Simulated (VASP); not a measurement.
Input of a VASP 6.6.1 run:

Contents of POSCAR:

```
SiGe
1.0
    3.9043777186      0.0000000000      0.0000000000
   -1.9521888593      3.3812902903      0.0000000000
    0.0000000000      0.0000000000      6.4536795799
Si Ge
2 2
Direct
    0.6666666667      0.3333333333      0.8744661406
    0.3333333333      0.6666666667      0.3744661406
    0.6666666667      0.3333333333      0.5005328594
    0.3333333333      0.6666666667      0.0005328594
```

Contents of INCAR.step1:

```
PREC     = Accurate       # precision mode
ENCUT    = 550            # plane-wave cutoff, eV
ISMEAR   = 0              # smearing method
SIGMA    = 0.02           # smearing width, eV
LREAL    = False          # projectors in reciprocal space
LASPH    = True           # aspherical terms in the spheres
NELM     = 120            # most SCF steps
NBANDS   = 26             # bands
GGA      = PE             # functional
ALGO     = Normal         # electronic algorithm
EDIFF    = 1E-5           # SCF threshold, eV
LWAVE    = True           # write WAVECAR
LCHARG   = False          # write CHGCAR
GGA_COMPAT= False
```

Contents of INCAR.step2:

```
PREC     = Accurate       # precision mode
ENCUT    = 550            # plane-wave cutoff, eV
EDIFF    = 1E-6           # SCF threshold, eV
ISMEAR   = 0              # smearing method
SIGMA    = 0.02           # smearing width, eV
LREAL    = False          # projectors in reciprocal space
LASPH    = True           # aspherical terms in the spheres
NELM     = 120            # most SCF steps
ALGO     = Normal         # electronic algorithm
ISIF     = 2              # what is computed and relaxed
LWAVE    = False          # write WAVECAR
LCHARG   = True           # write CHGCAR
METAGGA  = R2SCAN         # meta-GGA
LMIXTAU  = True         
LELF     = True           # ELF
LVHAR    = True         
NBANDS   = 26             # bands
ISTART   = 1            
GGA_COMPAT= False
```

The input KPOINTS:

```
regular mesh
0
Gamma
  12 12 4
```

Potentials or basis: VASP PAW PBE potentials, release 64 (Si, Ge_d).

The run is started by

```console
$ cat potpaw_PBE.64/Si/POTCAR potpaw_PBE.64/Ge_d/POTCAR > POTCAR
$ cp INCAR.step1 INCAR
$ mpirun -np 1 vasp_std > vasp.out
$ cp INCAR.step2 INCAR
$ mpirun -np 1 vasp_std > vasp.out
```

Task: What does it give for the largest force?

Result: 0.006 eV/Å.

Task: Predict the pressure.

Result: 0.0 GPa.

Forces on the atoms (eV/Å):
```
Si   0.000  0.000  0.006
Si   0.000  0.000  0.006
Ge   0.000  0.000 -0.006
Ge   0.000  0.000 -0.006
```

Caveat: the PAW data sets were made with another functional, which shifts forces and pressure a little.

Run time: the r2SCAN single point behind this (4 atoms in its input) needed 9.4 min of wall time on one MPI rank of Intel Xeon 8259CL. The host was shared with other jobs, which can slow a run.
